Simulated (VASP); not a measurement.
# TlCl in VASP: a series of runs

TlCl is run at these levels: r2SCAN; tasks: single point.

Program: VASP 6.6.1. These are calculated values, not measurements. Logs are shortened: lines on timing, memory, paths and dates and some standing lists are left out, and cuts for length are marked.

## 1. The cell of the first run

Symmetry: R-3m, No. 166, trigonal system. Conventional cell: a = 4.549 Å, b = 4.549 Å, c = 11.024 Å, α = 90.00°, β = 90.00°, γ = 120.00°. Tl (site symmetry -3m) has 6 Cl at 3.21 Å within 4.2 Å. Cl (site symmetry -3m) has 6 Tl at 3.21 Å within 4.2 Å.

## 2. Single point, r2SCAN (strain along [111] -1.1%)

File POSCAR:

```
TlCl
1.0
   -0.0227289161      3.1936271370      3.1936271370
    3.1936271370     -0.0227289161      3.1936271370
    3.1936271370      3.1936271370     -0.0227289161
Tl Cl
1 1
Direct
    0.0000000000      0.0000000000      0.0000000000
    0.5000000000      0.5000000000      0.5000000000
```

File INCAR.step1:

```
ALGO = Normal
EDIFF = 1E-4
ENCUT = 520
GGA = PE
ISMEAR = 0
LASPH = True
LCHARG = False
LREAL = False
LWAVE = True
NBANDS = 17
NELM = 100
PREC = Accurate
SIGMA = 0.01
```

File INCAR.step2:

```
ALGO = Normal
EDIFF = 1E-6
ENCUT = 520
ISIF = 2
ISMEAR = 0
ISTART = 1
LASPH = True
LCHARG = False
LMIXTAU = True
LREAL = False
LWAVE = False
METAGGA = R2SCAN
NBANDS = 17
NELM = 100
PREC = Accurate
SIGMA = 0.01
```

File KPOINTS:

```
k-points
0
Gamma
  8 8 8
```

Potentials or basis: VASP PAW PBE potentials, release 64 (Tl_d, Cl).

Started as:

```bash
$ cat potpaw_PBE.64/Tl_d/POTCAR potpaw_PBE.64/Cl/POTCAR > POTCAR
$ cp INCAR.step1 INCAR
$ mpirun -np 1 vasp_std > vasp.out
$ cp INCAR.step2 INCAR
$ mpirun -np 1 vasp_std > vasp.out
```

OUTCAR:

```text
EDIFF = 1E-6
   ENCUT = 520
   ISIF = 2
   ISMEAR = 0
   ISTART = 1
   LASPH = True
   LREAL = False
   METAGGA = R2SCAN
   NELM = 100
   PREC = Accurate

 ion  position               nearest neighbor table
   1  0.000  0.000  0.000-   2 3.21   2 3.21   2 3.21   2 3.21   2 3.21   2 3.21
   2  0.500  0.500  0.500-   1 3.21   1 3.21   1 3.21   1 3.21   1 3.21   1 3.21

  LATTYP: Found a trigonal (rhomboedric) cell.
 ALAT       =     4.5165280010
 COS(alpha) =     0.4928705579

  Lattice vectors:

 A1 = (  -0.0227289161,   3.1936271370,   3.1936271370)
 A2 = (   3.1936271370,  -0.0227289161,   3.1936271370)
 A3 = (   3.1936271370,   3.1936271370,  -0.0227289161)

Analysis of symmetry for initial positions (statically):
=====================================================================
 Subroutine PRICEL returns:
 Original cell was already a primitive cell.

 Routine SETGRP: Setting up the symmetry group for a
 trigonal (rhombohedral) supercell.

 Subroutine GETGRP returns: Found 12 space group operations
 (whereof 12 operations were pure point group operations)
 out of a pool of 12 trial point group operations.

The static configuration has the point symmetry D_3d.

Analysis of symmetry for dynamics (positions and initial velocities):
=====================================================================
 Subroutine PRICEL returns:
 Original cell was already a primitive cell.

 Routine SETGRP: Setting up the symmetry group for a
 trigonal (rhombohedral) supercell.

 Subroutine GETGRP returns: Found 12 space group operations
 (whereof 12 operations were pure point group operations)
 out of a pool of 12 trial point group operations.

The dynamic configuration has the point symmetry D_3d.

 Subroutine INISYM returns: Found 12 space group operations
 (whereof 12 operations are pure point group operations),
 and found     1 'primitive' translations

----------------------------------------------------------------------------------------

                                     Primitive cell

  volume of cell :      65.8407

  direct lattice vectors                    reciprocal lattice vectors
    -0.022728916  3.193627137  3.193627137    -0.154900265  0.156010586  0.156010586
     3.193627137 -0.022728916  3.193627137     0.156010586 -0.154900265  0.156010586
     3.193627137  3.193627137 -0.022728916     0.156010586  0.156010586 -0.154900265

  length of vectors
     4.516528001  4.516528001  4.516528001     0.269578742  0.269578742  0.269578742

  position of ions in fractional coordinates (direct lattice)
     0.000000000  0.000000000  0.000000000
     0.500000000  0.500000000  0.500000000

  ion indices of the primitive-cell ions
   primitive index   ion index
                 1           1
                 2           2

----------------------------------------------------------------------------------------

 KPOINTS: k-points

Automatic generation of k-mesh.
 Grid dimensions read from file:
 generate k-points for:    8    8    8

 Generating k-lattice:

  Cartesian coordinates                     Fractional coordinates (reciprocal lattice)
    -0.019362533  0.019501323  0.019501323     0.125000000  0.000000000  0.000000000
     0.019501323 -0.019362533  0.019501323     0.000000000  0.125000000  0.000000000
     0.019501323  0.019501323 -0.019362533     0.000000000  0.000000000  0.125000000

  Length of vectors
     0.033697343  0.033697343  0.033697343

  Shift w.r.t. Gamma in fractional coordinates (k-lattice)
     0.000000000  0.000000000  0.000000000

 Subroutine IBZKPT returns following result:
 ===========================================

 Found     65 irreducible k-points:

 Following reciprocal coordinates:
            Coordinates               Weight
  0.000000  0.000000  0.000000      1.000000
  0.125000  0.000000 -0.000000      6.000000
  0.250000  0.000000 -0.000000      6.000000
  0.375000  0.000000 -0.000000      6.000000
  0.500000  0.000000 -0.000000      3.000000
  0.125000  0.125000  0.000000      6.000000
[... 16 lines left out ...]
  0.250000  0.125000  0.125000      6.000000
  0.375000  0.125000  0.125000      6.000000
 [... further k-points ...]
   k-points           NKPTS =     65   k-points in BZ     NKDIM =     65   number of bands    NBANDS=     17
   number of dos      NEDOS =    301   number of ions     NIONS =      2
   total plane-waves  NPLWV =  46656
   dimension x,y,z NGX =    36 NGY =   36 NGZ =   36
   dimension x,y,z NGXF=    72 NGYF=   72 NGZF=   72
   ions per type =               1   1
   NGX,Y,Z   is equivalent  to a cutoff of  13.25, 13.25, 13.25 a.u.
   NGXF,Y,Z  is equivalent  to a cutoff of  26.50, 26.50, 26.50 a.u.
 SYSTEM =  unknown system
   PREC   = accura    normal or accurate (medium, high low for compatibility)
   ISTART =      1    job   : 0-new  1-cont  2-samecut
   ICHARG =      0    charge: 1-file 2-atom 10-const
   ISPIN  =      1    spin polarized calculation?
   LNONCOLLINEAR =      F non collinear calculations
   LSORBIT =      F    spin-orbit coupling
   LASPH  =      T    aspherical Exc in radial PAW
   ENCUT  =  520.0 eV  38.22 Ry    6.18 a.u.   8.40  8.40  8.40*2*pi/ulx,y,z
   NELM   =    100;   NELMIN=  2; NELMDL=  0     # of ELM steps
   EDIFF  = 0.1E-05   stopping-criterion for ELM
   LREAL  =      F    real-space projection
   EDIFFG = 0.1E-04   stopping-criterion for IOM
   NSW    =      0    number of steps for IOM
   IBRION =     -1    ionic relax: 0-MD 1-quasi-New 2-CG
   NFREE  =      0    steps in history (QN), initial steepest desc. (CG)
   ISIF   =      2    stress and relaxation
   ISYM   =      2    0-nonsym 1-usesym 2-fastsym
   POTIM  = 0.5000    time-step for ionic-motion
   TEBEG  =    0.0;   TEEND  =   0.0 temperature during run
   PSTRESS=    0.0 pullay stress
   NELECT =      20.0000    total number of electrons
   NUPDOWN=      -1.0000    fix difference up-down
   EMIN   =  10.00;   EMAX   =-10.00  energy-range for DOS
   EFERMI =   0.00;   METHOD = LEGACY
   ISMEAR =     0;   SIGMA  =   0.01  broadening in eV -4-tet -1-fermi 0-gaus
   EFERMI_NEDOS =   21; number of points for ismear=-14 and -15
   IALGO  =     38    algorithm
   IMIX   =      4    mixing-type and parameters
     AMIX     =   0.40;   BMIX     =  1.00
     AMIX_MAG =   1.60;   BMIX_MAG =  1.00
  volume/ion in A,a.u.               =      32.92       222.16
  Fermi-wavevector in a.u.,A,eV,Ry     =   1.100492  2.079628 16.477769  1.211082
  Thomas-Fermi vector in A             =   2.236904
   LORBIT       =      0    0 simple, 1 ext, 2 COOP (PROOUT), +10 PAW based schemes
   METAGGA = R2SCAN    functional components
   LHFCALC =     F    Hartree Fock is set to
   AEXX    =    0.0000 exact exchange contribution
   IVDW    =     0    specifies the selected vdW correction
   LEPSILON=     F    determine dielectric tensor
   LRPA    =     F    only Hartree local field effects (RPA)
 non-spin polarized calculation
 Gauss-broadening in eV      SIGMA  =   0.01
  energy-cutoff  :      520.00
  volume of cell :       65.84
 maximum number of plane-waves:      1807
 NGX is ok and might be reduce to    36
   NGX = 17   NGY = 17   NGZ = 17

 number of electron      19.9999999 magnetization

 Free energy of the ion-electron system (eV)
  ---------------------------------------------------
  ext. energy  EPLUGINS =         0.00000000
  ---------------------------------------------------
  free energy    TOTEN  =       -61.53858086 eV

  energy without entropy =      -61.53858086  energy(sigma->0) =      -61.53858086

 E-fermi :   1.5666     XC(G=0):  -8.7587

 val. band max:        1.4578838455   @ k =   0.5000   0.0000  -0.0000
 cond. band min:       4.1087281084   @ k =   0.5000   0.5000   0.5000
 fundamental gap:      2.6508442628
 Fermi energy:         1.5665941111

 k-point     1 :       0.0000    0.0000    0.0000
  band No.  band energies     occupation
      1     -13.1249      2.00000
      2      -8.6766      2.00000
      3      -8.6763      2.00000
      4      -8.6763      2.00000
      5      -8.6442      2.00000
      6      -8.6442      2.00000
[... 9 lines left out ...]
     16      10.9352      0.00000
     17      11.6168      0.00000

 k-point     2 :       0.1250    0.0000   -0.0000
  band No.  band energies     occupation
      1     -13.1007      2.00000
      2      -8.6764      2.00000
      3      -8.6738      2.00000
      4      -8.6728      2.00000
      5      -8.6481      2.00000
      6      -8.6474      2.00000
[... 9 lines left out ...]
     16      11.2469      0.00000
     17      12.7219      0.00000

 k-point     3 :       0.2500    0.0000   -0.0000
  band No.  band energies     occupation
      1     -13.0413      2.00000
      2      -8.6790      2.00000
      3      -8.6781      2.00000
      4      -8.6744      2.00000
      5      -8.6458      2.00000
      6      -8.6439      2.00000
[... 9 lines left out ...]
     16      11.9812      0.00000
     17      14.2826      0.00000

 k-point     4 :       0.3750    0.0000   -0.0000
  band No.  band energies     occupation
      1     -12.9803      2.00000
      2      -8.6924      2.00000
      3      -8.6889      2.00000
      4      -8.6781      2.00000
      5      -8.6332      2.00000
      6      -8.6320      2.00000
[... 9 lines left out ...]
     16      13.0302      0.00000
     17      14.2335      0.00000
[... 343 lines left out ...]
      1     -13.1001      2.00000
      2      -8.6768      2.00000
      3      -8.6719      2.00000
      4      -8.6719      2.00000
      5      -8.6489      2.00000
      6      -8.6489      2.00000
[... 9 lines left out ...]
     16      11.1479      0.00000
     17      12.7174      0.00000

 k-point    23 :       0.2500    0.1250    0.1250
  band No.  band energies     occupation
      1     -13.0655      2.00000
      2      -8.6773      2.00000
      3      -8.6690      2.00000
      4      -8.6675      2.00000
      5      -8.6625      2.00000
      6      -8.6387      2.00000
[... 9 lines left out ...]
     16      11.8334      0.00000
     17      13.1195      0.00000

 k-point    24 :       0.3750    0.1250    0.1250
  band No.  band energies     occupation
      1     -13.0095      2.00000
      2      -8.6816      2.00000
      3      -8.6758      2.00000
      4      -8.6729      2.00000
      5      -8.6499      2.00000
      6      -8.6260      2.00000
[... 9 lines left out ...]
     16      12.9673      0.00000
     17      14.1320      0.00000

 [... further k-points ...]
[... 5 lines left out ...]
  --------------------------------------------------------------------------------------
  -------------------------------------------------------------------------------------
  Total        0.0847942      0.0847942      0.0847942      0.0070553      0.0070553      0.0070553
  in kB        2.0633950      2.0633950      2.0633950      0.1716851      0.1716851      0.1716851
  external PRESSURE =       2.0633950 kB  Pullay stress =       0.0000000 kB

 VOLUME and BASIS-vectors are now :
 -----------------------------------------------------------------------------
  energy-cutoff  :      520.00
  volume of cell :       65.84
      direct lattice vectors                 reciprocal lattice vectors
    -0.022728916  3.193627137  3.193627137    -0.154900265  0.156010586  0.156010586
     3.193627137 -0.022728916  3.193627137     0.156010586 -0.154900265  0.156010586
     3.193627137  3.193627137 -0.022728916     0.156010586  0.156010586 -0.154900265

 POSITION                                       TOTAL-FORCE (eV/Angst)
 -----------------------------------------------------------------------------------
      0.00000      0.00000      0.00000         0.000000     -0.000000      0.000000
      3.18226      3.18226      3.18226        -0.000000      0.000000     -0.000000
 -----------------------------------------------------------------------------------
    total drift:                                0.000000      0.000000      0.000000

  FREE ENERGIE OF THE ION-ELECTRON SYSTEM (eV)
  ---------------------------------------------------
  free  energy   TOTEN  =       -61.5385808618 eV

  energy  without entropy=      -61.5385808618  energy(sigma->0) =      -61.53858086
```

Run time: 2.7 min. Hardware: 1 thread of Intel Xeon Platinum 8488C (Sapphire Rapids), shared host; peak memory 0.26 GiB.

Results:

```yaml
Free_energy: -61.5386 eV
Pressure: 0.2 GPa
Band_gap_on_the_k_mesh: 2.65 eV (least direct gap 2.67 eV)
```

Levels at points of the mesh, in eV from the valence-band top:
```csv
k point,band 8,band 9,band 10,band 11,band 12,band 13
"(0.00, 0.00, 0.00)",-2.03,-2.03,-2.00,7.41,7.41,7.43
"(0.50, 0.00, 0.00)",-1.86,-1.84,0.00,2.69,5.18,5.22
"(0.50, 0.50, 0.00)",-3.25,-2.49,-2.46,5.33,6.69,6.72
"(0.50, 0.50, 0.50)",-1.86,-1.86,-0.02,2.65,5.13,5.13
```

Caveat: the cell differs from its parent crystal (strain along [111] -1.1%); the PAW data sets were made with another functional, which shifts forces and pressure a little; spin-orbit coupling is left out, which moves the levels of the heavy elements. A k mesh can miss the band edges.

## 3. Single point, r2SCAN (biaxial xy strain -2.0%)

File POSCAR:

```
TlCl
1.0
    0.0000000000      3.1526722032      3.2163560531
    3.1526722032      0.0000000000      3.2163560531
    3.1526722032      3.1526722032      0.0000000000
Tl Cl
1 1
Direct
    0.0000000000      0.0000000000      0.0000000000
    0.5000000000      0.5000000000      0.5000000000
```

File INCAR.step1:

```
SYSTEM = TlCl
ALGO = Normal ; EDIFF = 1E-4
ENCUT = 520 ; GGA = PE
ISMEAR = 0 ; LASPH = .True.
LCHARG = .False. ; LREAL = .False.
LWAVE = .True. ; NBANDS = 17
NELM = 100 ; PREC = Accurate
SIGMA = 0.01
```

File INCAR.step2:

```
SYSTEM = TlCl
ALGO = Normal ; EDIFF = 1E-6
ENCUT = 520 ; ISIF = 2
ISMEAR = 0 ; ISTART = 1
LASPH = .True. ; LCHARG = .False.
LMIXTAU = .True. ; LREAL = .False.
LWAVE = .False. ; METAGGA = R2SCAN
NBANDS = 17 ; NELM = 100
PREC = Accurate ; SIGMA = 0.01
```

File KPOINTS:

```
k-points
0
Gamma
  8 8 8
  0 0 0
```

Potentials or basis: VASP PAW PBE potentials, release 64 (Tl_d, Cl).

Started as:

```bash
$ cat potpaw_PBE.64/Tl_d/POTCAR potpaw_PBE.64/Cl/POTCAR > POTCAR
$ cp INCAR.step1 INCAR
$ mpirun -np 1 vasp_std > vasp.out
$ cp INCAR.step2 INCAR
$ mpirun -np 1 vasp_std > vasp.out
```

Run time: 2.6 min. Hardware: 1 thread of Intel Xeon Platinum 8488C (Sapphire Rapids), shared host; peak memory 0.25 GiB.

The run converged. Its results:

* Free energy: -61.5285 eV
* Pressure: 1.0 GPa
* Band gap on the k mesh: 2.56 eV

Stress tensor (GPa, compression positive):
```
1.29 0.00 0.00
0.00 1.29 0.00
0.00 0.00 0.35
```

Levels at points of the mesh, in eV from the valence-band top:
```tsv
k point	band 6	band 7	band 8	band 9	band 10	band 11	band 12	band 13	band 14	band 15
(0.00, 0.00, 0.00)	-10.17	-4.07	-2.22	-2.22	-2.15	7.29	7.58	7.58	9.27	9.35
(0.50, 0.00, 0.00)	-10.15	-5.37	-2.02	-2.00	0.00	2.56	5.05	5.17	9.74	12.10
(0.50, 0.50, 0.00)	-10.05	-3.58	-3.46	-2.67	-2.67	5.20	6.67	6.84	6.84	12.57
(0.50, 0.00, 0.50)	-10.04	-3.58	-3.50	-2.73	-2.63	5.41	6.59	6.59	6.83	12.46
```

Caveat: the cell differs from its parent crystal (biaxial xy strain -2.0%); the PAW data sets were made with another functional, which shifts forces and pressure a little; spin-orbit coupling is left out, which moves the levels of the heavy elements. A k mesh can miss the band edges.
